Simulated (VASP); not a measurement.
# InS3 (P6_3/m) in VASP: further runs

Runs on InS3. Level: PBE. Tasks: single point, relaxation of cell and atoms.

All numbers are computed with VASP 6.6.1; they aren't measurements. Logs are shortened: lines on timing, memory, paths and dates and some standing lists are left out, and cuts for length are marked.

### 1 The cell of the first run

Symmetry: P6_3/m, No. 176, hexagonal system. Conventional cell: a = 5.551 Å, b = 5.551 Å, c = 6.784 Å, α = 90.00°, β = 90.00°, γ = 120.00°. In (site symmetry -6) has 6 S at 2.48 to 3.07 Å within 3.3 Å. S (site symmetry m) has 2 In at 2.48 to 3.07 Å and 4 S at 2.80 to 2.84 Å within 3.3 Å.

### 2 Single point, PBE

INCAR

```
PREC     = Accurate       # precision mode
ENCUT    = 500            # plane-wave cutoff, eV
EDIFF    = 1E-6           # SCF threshold, eV
ISMEAR   = 0              # smearing method
SIGMA    = 0.1            # smearing width, eV
LREAL    = False          # projectors in reciprocal space
LASPH    = True           # aspherical terms in the spheres
NELM     = 120            # most SCF steps
ALGO     = Normal         # electronic algorithm
ISIF     = 2              # what is computed and relaxed
LWAVE    = False          # write WAVECAR
LCHARG   = True           # write CHGCAR
GGA      = PE             # functional
LELF     = True           # ELF
LVHAR    = True         
NBANDS   = 41             # bands
GGA_COMPAT= False
```

KPOINTS

```
Automatic mesh
0
Gamma
  12 12 6
```

POSCAR

```
InS3
1.0
    5.5509769571      0.0000000000      0.0000000000
   -2.7754884786      4.8072870607      0.0000000000
    0.0000000000      0.0000000000      6.7840605248
In S
2 6
Direct
    0.3333333333      0.6666666667      0.2500000000
    0.6666666667      0.3333333333      0.7500000000
    0.8852731469      0.2210780369      0.2500000000
    0.6641951099      0.8852731469      0.7500000000
    0.7789219631      0.6641951099      0.2500000000
    0.1147268531      0.7789219631      0.7500000000
    0.3358048901      0.1147268531      0.2500000000
    0.2210780369      0.3358048901      0.7500000000
```

Potentials or basis: VASP PAW PBE potentials, release 64 (In_d, S).

Command:

```bash
$ cat potpaw_PBE.64/In_d/POTCAR potpaw_PBE.64/S/POTCAR > POTCAR
$ mpirun -np 1 vasp_std > vasp.out
```

OUTCAR:

```text
PREC = Accurate
   ENCUT = 500
   EDIFF = 1E-6
   ISMEAR = 0
   LREAL = False
   LASPH = True
   NELM = 120
   ISIF = 2
   GGA = PE

 ion  position               nearest neighbor table
   1  0.333  0.667  0.250-   7 2.48   3 2.48   5 2.48   5 3.07   3 3.07   7 3.07
   2  0.667  0.333  0.750-   4 2.48   6 2.48   8 2.48   8 3.07   6 3.07   4 3.07
   3  0.885  0.221  0.250-   1 2.48   1 3.07
   4  0.664  0.885  0.750-   2 2.48   2 3.07
   5  0.779  0.664  0.250-   1 2.48   1 3.07
   6  0.115  0.779  0.750-   2 2.48   2 3.07
   7  0.336  0.115  0.250-   1 2.48   1 3.07
   8  0.221  0.336  0.750-   2 2.48   2 3.07

  LATTYP: Found a hexagonal cell.
 ALAT       =     5.5509769571
 C/A-ratio  =     1.2221381168

  Lattice vectors:

 A1 = (   5.5509769571,   0.0000000000,   0.0000000000)
 A2 = (  -2.7754884786,   4.8072870607,   0.0000000000)
 A3 = (   0.0000000000,   0.0000000000,   6.7840605248)

Analysis of symmetry for initial positions (statically):
=====================================================================
 Subroutine PRICEL returns:
 Original cell was already a primitive cell.

 Routine SETGRP: Setting up the symmetry group for a
 hexagonal supercell.

 Subroutine GETGRP returns: Found 12 space group operations
 (whereof  6 operations were pure point group operations)
 out of a pool of 24 trial point group operations.

The static configuration has the point symmetry S_6 .
 The point group associated with its full space group is C_6h.

Analysis of symmetry for dynamics (positions and initial velocities):
=====================================================================
 Subroutine PRICEL returns:
 Original cell was already a primitive cell.

 Routine SETGRP: Setting up the symmetry group for a
 hexagonal supercell.

 Subroutine GETGRP returns: Found 12 space group operations
 (whereof  6 operations were pure point group operations)
 out of a pool of 24 trial point group operations.

The dynamic configuration has the point symmetry S_6 .
 The point group associated with its full space group is C_6h.

 Subroutine INISYM returns: Found 12 space group operations
 (whereof  6 operations are pure point group operations),
 and found     1 'primitive' translations

----------------------------------------------------------------------------------------

                                     Primitive cell

  volume of cell :     181.0336

  direct lattice vectors                    reciprocal lattice vectors
     5.550976957  0.000000000  0.000000000     0.180148469  0.104008767  0.000000000
    -2.775488479  4.807287061  0.000000000     0.000000000  0.208017534  0.000000000
     0.000000000  0.000000000  6.784060525     0.000000000  0.000000000  0.147404345

  length of vectors
     5.550976957  5.550976957  6.784060525     0.208017534  0.208017534  0.147404345

  position of ions in fractional coordinates (direct lattice)
     0.333333333  0.666666667  0.250000000
     0.666666667  0.333333333  0.750000000
     0.885273147  0.221078037  0.250000000
     0.664195110  0.885273147  0.750000000
     0.778921963  0.664195110  0.250000000
     0.114726853  0.778921963  0.750000000
     0.335804890  0.114726853  0.250000000
     0.221078037  0.335804890  0.750000000

  ion indices of the primitive-cell ions
   primitive index   ion index
                 1           1
                 2           2
                 3           3
                 4           4
                 5           5
                 6           6
                 7           7
                 8           8

----------------------------------------------------------------------------------------

 KPOINTS: Automatic mesh

Automatic generation of k-mesh.
 Grid dimensions read from file:
 generate k-points for:   12   12    6

 Generating k-lattice:

  Cartesian coordinates                     Fractional coordinates (reciprocal lattice)
     0.015012372  0.008667397  0.000000000     0.083333333  0.000000000  0.000000000
     0.000000000  0.017334795  0.000000000     0.000000000  0.083333333  0.000000000
     0.000000000  0.000000000  0.024567391     0.000000000  0.000000000  0.166666667

  Length of vectors
     0.017334795  0.017334795  0.024567391

  Shift w.r.t. Gamma in fractional coordinates (k-lattice)
     0.000000000  0.000000000  0.000000000

 Subroutine IBZKPT returns following result:
 ===========================================

 Found    104 irreducible k-points:

 Following reciprocal coordinates:
            Coordinates               Weight
  0.000000  0.000000  0.000000      1.000000
  0.083333  0.000000  0.000000      6.000000
  0.166667  0.000000  0.000000      6.000000
  0.250000 -0.000000  0.000000      6.000000
  0.333333  0.000000  0.000000      6.000000
  0.416667  0.000000  0.000000      6.000000
[... 16 lines left out ...]
  0.250000  0.250000  0.000000      6.000000
  0.333333  0.250000  0.000000      6.000000
 [... further k-points ...]
   k-points           NKPTS =    104   k-points in BZ     NKDIM =    104   number of bands    NBANDS=     41
   number of dos      NEDOS =    301   number of ions     NIONS =      8
   total plane-waves  NPLWV =  80000
   dimension x,y,z NGX =    40 NGY =   40 NGZ =   50
   dimension x,y,z NGXF=    80 NGYF=   80 NGZF=  100
   ions per type =               2   6
   NGX,Y,Z   is equivalent  to a cutoff of  11.98, 11.98, 12.25 a.u.
   NGXF,Y,Z  is equivalent  to a cutoff of  23.96, 23.96, 24.51 a.u.
 SYSTEM =  unknown system
   PREC   = accura    normal or accurate (medium, high low for compatibility)
   ISTART =      0    job   : 0-new  1-cont  2-samecut
   ICHARG =      2    charge: 1-file 2-atom 10-const
   ISPIN  =      1    spin polarized calculation?
   LNONCOLLINEAR =      F non collinear calculations
   LSORBIT =      F    spin-orbit coupling
   LASPH  =      T    aspherical Exc in radial PAW
   ENCUT  =  500.0 eV  36.75 Ry    6.06 a.u.  10.12 10.12 12.37*2*pi/ulx,y,z
   NELM   =    120;   NELMIN=  2; NELMDL= -5     # of ELM steps
   EDIFF  = 0.1E-05   stopping-criterion for ELM
   LREAL  =      F    real-space projection
   EDIFFG = 0.1E-04   stopping-criterion for IOM
   NSW    =      0    number of steps for IOM
   IBRION =     -1    ionic relax: 0-MD 1-quasi-New 2-CG
   NFREE  =      0    steps in history (QN), initial steepest desc. (CG)
   ISIF   =      2    stress and relaxation
   ISYM   =      2    0-nonsym 1-usesym 2-fastsym
   POTIM  = 0.5000    time-step for ionic-motion
   TEBEG  =    0.0;   TEEND  =   0.0 temperature during run
   PSTRESS=    0.0 pullay stress
   NELECT =      62.0000    total number of electrons
   NUPDOWN=      -1.0000    fix difference up-down
   EMIN   =  10.00;   EMAX   =-10.00  energy-range for DOS
   EFERMI =   0.00;   METHOD = LEGACY
   ISMEAR =     0;   SIGMA  =   0.10  broadening in eV -4-tet -1-fermi 0-gaus
   EFERMI_NEDOS =   21; number of points for ismear=-14 and -15
   IALGO  =     38    algorithm
   IMIX   =      4    mixing-type and parameters
     AMIX     =   0.40;   BMIX     =  1.00
     AMIX_MAG =   1.60;   BMIX_MAG =  1.00
  volume/ion in A,a.u.               =      22.63       152.71
  Fermi-wavevector in a.u.,A,eV,Ry     =   1.145387  2.164468 17.849645  1.311912
  Thomas-Fermi vector in A             =   2.282076
   LORBIT       =      0    0 simple, 1 ext, 2 COOP (PROOUT), +10 PAW based schemes
   GGA     = PE    functional components
   LHFCALC =     F    Hartree Fock is set to
   AEXX    =    0.0000 exact exchange contribution
   IVDW    =     0    specifies the selected vdW correction
   LEPSILON=     F    determine dielectric tensor
   LRPA    =     F    only Hartree local field effects (RPA)
 non-spin polarized calculation
 Gauss-broadening in eV      SIGMA  =   0.10
  energy-cutoff  :      500.00
  volume of cell :      181.03
 maximum number of plane-waves:      4626
   NGX = 21   NGY = 21   NGZ = 25

 number of electron      61.9999989 magnetization

 Free energy of the ion-electron system (eV)
  ---------------------------------------------------
  ext. energy  EPLUGINS =         0.00000000
  ---------------------------------------------------
  free energy    TOTEN  =       -26.51742150 eV

  energy without entropy =      -26.47484760  energy(sigma->0) =      -26.49613455

 E-fermi :   4.2463     XC(G=0):  -9.5922

 val. band max:        4.2451010447   @ k =  -0.3333  -0.4167   0.0000
 cond. band min:       4.2468708361   @ k =   0.3333   0.1667   0.1667
 fundamental gap:      0.0017697913
 Fermi energy:         4.2462858865

 k-point     1 :       0.0000    0.0000    0.0000
  band No.  band energies     occupation
      1     -10.3121      2.00000
      2     -10.3006      2.00000
      3     -10.0440      2.00000
      4     -10.0440      2.00000
      5     -10.0306      2.00000
      6     -10.0306      2.00000
[... 33 lines left out ...]
     40      11.4936      0.00000
     41      11.4936      0.00000

 k-point     2 :       0.0833    0.0000    0.0000
  band No.  band energies     occupation
      1     -10.2952      2.00000
      2     -10.2876      2.00000
      3     -10.0447      2.00000
      4     -10.0387      2.00000
      5     -10.0310      2.00000
      6     -10.0257      2.00000
[... 33 lines left out ...]
     40      11.5156      0.00000
     41      11.6127      0.00000

 k-point     3 :       0.1667    0.0000    0.0000
  band No.  band energies     occupation
      1     -10.2524      2.00000
      2     -10.2494      2.00000
      3     -10.0462      2.00000
      4     -10.0314      2.00000
      5     -10.0243      2.00000
      6     -10.0126      2.00000
[... 875 lines left out ...]
      2     -10.0709      2.00000
      3     -10.0453      2.00000
      4     -10.0251      2.00000
      5      -9.9899      2.00000
      6      -9.9717      2.00000
[... 33 lines left out ...]
     40       9.8457      0.00000
     41      11.0125      0.00000

 k-point    24 :       0.3333    0.2500    0.0000
  band No.  band energies     occupation
      1     -10.0750      2.00000
      2     -10.0428      2.00000
      3     -10.0376      2.00000
      4     -10.0141      2.00000
      5     -10.0021      2.00000
      6      -9.9830      2.00000
[... 33 lines left out ...]
     40       9.5787      0.00000
     41      10.5860      0.00000

 [... further k-points ...]

------------------------ aborting loop because EDIFF is reached ----------------------------------------

  FORCE on cell =-STRESS in cart. coord.  units (eV):
  Direction    XX          YY          ZZ          XY          YZ          ZX
  --------------------------------------------------------------------------------------
  -------------------------------------------------------------------------------------
  Total       -0.1713061     -0.1713061      0.0062304     -0.0000001     -0.0000000      0.0000000
  in kB       -1.5160877     -1.5160877      0.0551397     -0.0000008     -0.0000000      0.0000000
  external PRESSURE =      -0.9923452 kB  Pullay stress =       0.0000000 kB

 VOLUME and BASIS-vectors are now :
 -----------------------------------------------------------------------------
  energy-cutoff  :      500.00
  volume of cell :      181.03
      direct lattice vectors                 reciprocal lattice vectors
     5.550976957  0.000000000  0.000000000     0.180148469  0.104008767  0.000000000
    -2.775488479  4.807287061  0.000000000     0.000000000  0.208017534  0.000000000
     0.000000000  0.000000000  6.784060525     0.000000000  0.000000000  0.147404345

 POSITION                                       TOTAL-FORCE (eV/Angst)
 -----------------------------------------------------------------------------------
     -0.00000      3.20486      1.69602        -0.000000     -0.000000     -0.000000
      2.77549      1.60243      5.08805        -0.000000     -0.000000     -0.000000
      4.30053      1.06279      1.69602         0.002090      0.010157      0.000000
      1.22987      4.25576      5.08805        -0.007751      0.006888      0.000000
      2.48031      3.19298      1.69602        -0.009841     -0.003268     -0.000000
     -1.52504      3.74450      5.08805        -0.002090     -0.010157      0.000000
      1.54562      0.55152      1.69602         0.007751     -0.006888      0.000000
      0.29518      1.61431      5.08805         0.009841      0.003268     -0.000000
 -----------------------------------------------------------------------------------
    total drift:                               -0.000000      0.000000     -0.000000

  FREE ENERGIE OF THE ION-ELECTRON SYSTEM (eV)
  ---------------------------------------------------
  free  energy   TOTEN  =       -26.5174215042 eV

  energy  without entropy=      -26.4748475953  energy(sigma->0) =      -26.49613455
```

It took 23 min on 1 thread of Intel Xeon 8259CL, shared host; peak memory 0.64 GiB.

What came out:

- Free energy: -26.5174 eV
- Pressure: -0.1 GPa
- Largest force: 0.010 eV/Å
- Band gap on the k mesh: zero (bands 31 and 32 overlap by 2.75 eV)

Forces on the atoms (eV/Å):
```
In   0.000  0.000  0.000
In   0.000  0.000  0.000
S    0.002  0.010  0.000
S   -0.008  0.007  0.000
S   -0.010 -0.003  0.000
S   -0.002 -0.010  0.000
S    0.008 -0.007  0.000
S    0.010  0.003  0.000
```

Caveat: spin-orbit coupling is left out, which moves the levels of the heavy elements.

### 3 Relaxation of cell and atoms, PBE

This run uses another cell than the first one, of 21.14 Å³/atom.

INCAR

```
SYSTEM = InS3
PREC     = Accurate       ! precision mode
ENCUT    = 500            ! plane-wave cutoff, eV
EDIFF    = 1E-7           ! SCF threshold, eV
ISMEAR   = 0              ! smearing method
SIGMA    = 0.1            ! smearing width, eV
LREAL    = .False.        ! projectors in reciprocal space
LASPH    = .True.         ! aspherical terms in the spheres
NELM     = 120            ! most SCF steps
ALGO     = Normal         ! electronic algorithm
ISIF     = 3              ! what is computed and relaxed
LWAVE    = .False.        ! write WAVECAR
LCHARG   = .False.        ! write CHGCAR
GGA      = PE             ! functional
IBRION   = 2              ! ionic algorithm
NSW      = 100            ! ionic steps
EDIFFG   = -0.01          ! ionic threshold
GGA_COMPAT= .False.      
NELMIN   = 4
```

KPOINTS

```
regular mesh
0
Gamma
  6 6 6
  0 0 0
```

POSCAR

```
InS3
1.0
    5.7735831325      0.0000000000      0.0000000000
   -2.8867915663      5.0000696636      0.0000000000
    0.0000000000      0.0000000000      5.8572847195
In S
2 6
Direct
    0.3333333333      0.6666666667      0.2500000000
    0.6666666667      0.3333333333      0.7500000000
    0.8874976309      0.2426834753      0.2500000000
    0.6448141557      0.8874976309      0.7500000000
    0.7573165247      0.6448141557      0.2500000000
    0.1125023691      0.7573165247      0.7500000000
    0.3551858443      0.1125023691      0.2500000000
    0.2426834753      0.3551858443      0.7500000000
```

Potentials or basis: VASP PAW PBE potentials, release 64 (In_d, S).

Command:

```bash
$ cat potpaw_PBE.64/In_d/POTCAR potpaw_PBE.64/S/POTCAR > POTCAR
$ mpirun -np 1 vasp_std > vasp.out
```

Wall time 34 min (1 thread of Oxide Virtual Turin-like, shared host); peak memory 0.35 GiB.

The run converged. Its results:

| Property | Result |
| --- | --- |
| Free energy | -26.4916 eV |
| Relaxed volume | 21.26 Å³/atom |
| Relaxed cell | a = 5.644 Å, b = 5.644 Å, c = 6.164 Å, α = 90.00°, β = 90.00°, γ = 120.00° |
| Space group after relaxing (to 0.1 Å) | P6_3/m (No. 176) |
| Energy gained by relaxing | 10.8 meV/atom |
| Ionic steps | 16 |
| Pressure after relaxing | 0.0 GPa |
| Largest force after relaxing | 0.008 eV/Å |
| Band gap on the k mesh | zero (bands 31 and 32 overlap by 2.33 eV) |

Forces on the atoms (eV/Å):
```
In   0.000  0.000  0.000
In   0.000  0.000  0.000
S   -0.008  0.000  0.000
S   -0.004 -0.007  0.000
S    0.004 -0.007  0.000
S    0.008  0.000  0.000
S    0.004  0.007  0.000
S   -0.004  0.007  0.000
```

Step by step:
| step | energy change (eV) | largest force (eV/Å) | pressure (GPa) | volume (Å³) |
| --- | --- | --- | --- | --- |
| 1 | 0.0000 | 0.1554 | -0.99 | 169.09 |
| 2 | -0.0369 | 0.2279 | 0.79 | 165.88 |
| 3 | -0.0369 | 0.2316 | 0.85 | 165.78 |
| 4 | -0.0627 | 0.1504 | 0.56 | 167.00 |
| 5 | -0.0813 | 0.0583 | 0.04 | 170.00 |
| 6 | -0.0822 | 0.0407 | 0.11 | 169.49 |
| 7 | -0.0822 | 0.0394 | 0.12 | 169.42 |
| 8 | -0.0827 | 0.0279 | -0.10 | 169.93 |
| 9 | -0.0827 | 0.0274 | -0.11 | 169.95 |
| 10 | -0.0833 | 0.0239 | -0.10 | 169.96 |
| 11 | -0.0845 | 0.0216 | -0.05 | 169.97 |
| 12 | -0.0849 | 0.0502 | 0.07 | 170.00 |
| 13 | -0.0851 | 0.0373 | 0.02 | 169.99 |
| 14 | -0.0856 | 0.0247 | -0.03 | 170.12 |
| 15 | -0.0861 | 0.0099 | -0.12 | 170.37 |
| 16 | -0.0863 | 0.0079 | 0.04 | 170.06 |

Final structure:
```yaml
crystal:
  lattice:
    - [5.64411, 0.00000, 0.00000]
    - [-2.82206, 4.88794, 0.00000]
    - [0.00000, 0.00000, 6.16440]
  atoms:
    - { symbol: In, position: [0.33333, 0.66667, 0.25000] }
    - { symbol: In, position: [0.66667, 0.33333, 0.75000] }
    - { symbol: S, position: [0.88086, 0.23268, 0.25000] }
    - { symbol: S, position: [0.64818, 0.88086, 0.75000] }
    - { symbol: S, position: [0.76732, 0.64818, 0.25000] }
    - { symbol: S, position: [0.11914, 0.76732, 0.75000] }
    - { symbol: S, position: [0.35182, 0.11914, 0.25000] }
    - { symbol: S, position: [0.23268, 0.35182, 0.75000] }
```

Levels at points of the mesh, in eV from the Fermi level:
| k point | band 28 | band 29 | band 30 | band 31 | band 32 | band 33 | band 34 | band 35 |
| --- | --- | --- | --- | --- | --- | --- | --- | --- |
| (0.00, 0.00, 0.00) | -0.93 | -0.35 | -0.35 | 1.95 | 1.95 | 1.97 | 2.03 | 2.03 |
| (0.50, 0.00, 0.00) | -1.18 | -0.82 | -0.53 | 0.18 | 0.22 | 1.16 | 1.23 | 2.26 |
| (0.00, 0.00, 0.50) | -0.38 | -0.38 | -0.38 | 2.00 | 2.00 | 2.00 | 2.00 | 2.28 |
| (0.50, 0.00, 0.50) | -1.36 | -0.80 | -0.80 | -0.31 | -0.31 | 1.23 | 1.23 | 2.51 |

Caveat: spin-orbit coupling is left out, which moves the levels of the heavy elements.

The gap in the log of VASP goes by the Fermi energy; the results here count the filled bands.